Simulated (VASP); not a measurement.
Runs of VASP 6.6.1 on Ga. The structure is that of space group I4/mmm (No. 139), or close to it. The cells are those of the table. 

| task | cell | cutoff (eV) | gap on the mesh (eV) | pressure (GPa) |
| --- | --- | --- | --- | --- |
| electric field gradients | a = 3.002 Å, angles 124.2, 124.2, 82.8°, 1 atom | 400 | none | -0.4 |
| electric field gradients | a = 2.952 Å, angles 123.2, 123.2, 84.5°, 1 atom | 400 | none | (b) |
| electric field gradients | a = 2.998 Å, angles 123.5, 123.5, 84.0°, 1 atom | 400 | none | -1.1 |
| single point | a = 2.959 Å, angles 124.6, 124.6, 82.2°, 1 atom | 500 | none | (a) |
| single point | a = 3.012 Å, angles 123.2, 123.2, 84.5°, 1 atom | 500 | none | -1.8 |

Alike in all rows: level PBEsol; potentials or basis VASP PAW PBE potentials, release 64 (Ga_d); no spin polarisation; k mesh 16 × 16 × 16; smearing fermi-dirac 0.03 eV.

Question: Fill in the values left out.

Answer: (a) 3.5; (b) 1.3.

Caveats: the PAW data sets were made with another functional, which shifts forces and pressure a little; the cell stands under pressure (at least some runs).

A k mesh can miss the band edges, and the runs leave out spin-orbit coupling on Ga.

A gap of «none» marks levels without a gap at the run's occupations.

Timing: 5 timed runs behind this took 37 to 86 s of wall time each (median 45 s), on one MPI rank of Intel Xeon (Emerald Rapids) or Intel Xeon 8481C. Launch command: `mpirun -np 1 vasp_std > vasp.out`. The hosts were shared with other jobs, which can slow a run.
